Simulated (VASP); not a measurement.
**Ti3GePt: single point with PBE**

Crystal: Ti3GePt.

```
CELL_PARAMETERS angstrom
4.77797 0.00000 0.00000
0.00000 4.77797 0.00000
0.00000 0.00000 4.77797
ATOMIC_POSITIONS crystal
Ti 0.50000 0.00000 0.50000
Ti 0.00000 0.50000 0.50000
Ti 0.50000 0.50000 0.00000
Ge 0.00000 0.00000 0.00000
Pt 0.50000 0.50000 0.50000
```

The cell was generated, and may not be a known phase.

| Item | Value |
| --- | --- |
| Program | VASP 6.6.1 |
| Task | single point |
| Functional | PBE |
| Potentials or basis | VASP PAW PBE potentials, release 64 (Ti_sv, Ge_d, Pt) |
| Cutoff | 520 eV |
| k mesh | 4 × 4 × 4 |
| Occupations | gaussian, width 0.1 eV |
| Spin | no spin polarisation |
| Dipole correction | no |
| Further INCAR settings | ALGO = Normal; EDIFF = 1e-06; NBANDS = 38 |

* Pressure: 0.0 GPa
* Band gap on the k mesh: zero (bands 30 and 31 overlap by 0.66 eV)

Levels at points of the mesh, in eV from the Fermi level:
```
           k point  band 28  band 29  band 30  band 31  band 32  band 33
(0.00, 0.00, 0.00)    -0.83    -0.83     0.39     0.60     0.60     0.60
(0.50, 0.00, 0.00)    -0.71    -0.60    -0.60    -0.27     0.48     0.56
(0.50, 0.50, 0.00)    -1.09    -0.75    -0.75     0.30     0.30     0.79
(0.50, 0.50, 0.50)    -1.18    -1.18    -1.18     0.01     0.01     0.01
```

Run time: 78 s on 1 thread of Intel(R) Xeon(R) Platinum 8375C CPU @ 2.90GHz (Ice Lake) (shared host), peak memory 0.21 GiB.

Caveat: spin-orbit coupling is left out, which moves the levels of the heavy elements.
